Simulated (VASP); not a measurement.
The system is NaCl.

```
CELL_PARAMETERS angstrom
0.00000 2.80270 2.80270
2.80270 0.00000 2.80270
2.80270 2.80270 0.00000
ATOMIC_POSITIONS crystal
Na 0.00000 0.00000 0.00000
Cl 0.50000 0.50000 0.50000
```

Program: VASP 6.6.1. Alike in all runs: task single point; no spin polarisation; cell as given; smearing gaussian 0.01 eV.

Question: Order these runs on this cell by their pressure, lowest first.
A. level PBEsol; potentials or basis VASP PAW PBE potentials, release 64 (Na_pv, Cl); k mesh 2 × 2 × 2; cutoff (eV) 500
B. level r2SCAN; potentials or basis VASP PAW PBE potentials, release 64 (Na_pv, Cl); k mesh 4 × 4 × 4; cutoff (eV) 550
C. level LDA; potentials or basis VASP PAW LDA potentials, release 64 (Na_pv, Cl); k mesh 4 × 4 × 4; cutoff (eV) 500

Answer: C (-2.0 GPa), B (-0.1 GPa), A (2.2 GPa).

Caveats: all runs use coarse meshes; the PAW data sets were made with another functional, which shifts forces and pressure a little (some runs).

Time and hardware: 3 timed runs behind this (inputs of 2 atoms) took 5.1 to 34 s of wall time each, on one MPI rank of Intel Xeon Platinum 8488C (Sapphire Rapids). The hosts were shared with other jobs.
